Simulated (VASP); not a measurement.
## GaSb: single point with PBEsol

Crystal: GaSb.

```xyz
4
Lattice="4.2896 0.0000 0.0000 0.0000 6.0664 0.0000 0.0000 0.0000 4.3598" Properties=species:S:1:pos:R:3 pbc="T T T"
Ga    0.0000    0.0000    0.0000
Ga    2.1448    3.0332    2.1799
Sb    0.0000    1.5166    2.1799
Sb    2.1448    4.5498    0.0000
```

* Program: VASP 6.6.1
* Task: single point
* Functional: PBEsol
* Potentials or basis: VASP PAW PBE potentials, release 64 (Ga_d, Sb)
* Cutoff: 520 eV
* k mesh: 4 × 4 × 4
* Occupations: gaussian, width 0.1 eV
* Spin: no spin polarisation

* Pressure: 0.6 GPa
* Largest force: 0.122 eV/Å
* Band gap on the k mesh: 0.08 eV

Forces on the atoms (eV/Å):
```
Ga   0.000  0.122  0.000
Ga   0.000  0.122  0.000
Sb   0.000 -0.122  0.000
Sb   0.000 -0.122  0.000
```

Stress tensor (GPa, compression positive):
```
 1.77  0.00  0.00
 0.00  0.12  0.00
 0.00  0.00 -0.07
```

Levels at points of the mesh, in eV from the valence-band top:
```tsv
k point	band 16	band 17	band 18	band 19	band 20	band 21
(0.00, 0.00, 0.00)	-0.04	-0.01	0.00	0.08	0.76	1.12
(0.50, 0.00, 0.00)	-3.25	-1.32	-1.32	1.85	1.85	4.51
(0.00, 0.50, 0.00)	-1.79	-1.67	-1.67	1.13	1.13	2.67
(0.50, 0.50, 0.00)	-1.24	-1.19	-1.19	0.30	0.30	3.60
(0.00, 0.00, 0.50)	-3.27	-1.25	-1.25	1.99	1.99	4.66
(0.50, 0.00, 0.50)	-2.62	-2.61	-2.61	0.84	0.84	1.15
(0.00, 0.50, 0.50)	-1.18	-1.11	-1.11	0.41	0.41	3.69
(0.50, 0.50, 0.50)	-3.43	-3.22	-3.22	3.75	3.75	4.28
```

It took 30 s on 1 thread of Intel(R) Xeon(R) Platinum 8488C (Sapphire Rapids), on a shared host, peak memory 0.24 GiB.

Caveat: the PAW data sets were made with another functional, which shifts forces and pressure a little; spin-orbit coupling is left out, which moves the levels of the heavy elements. A k mesh can miss the band edges.
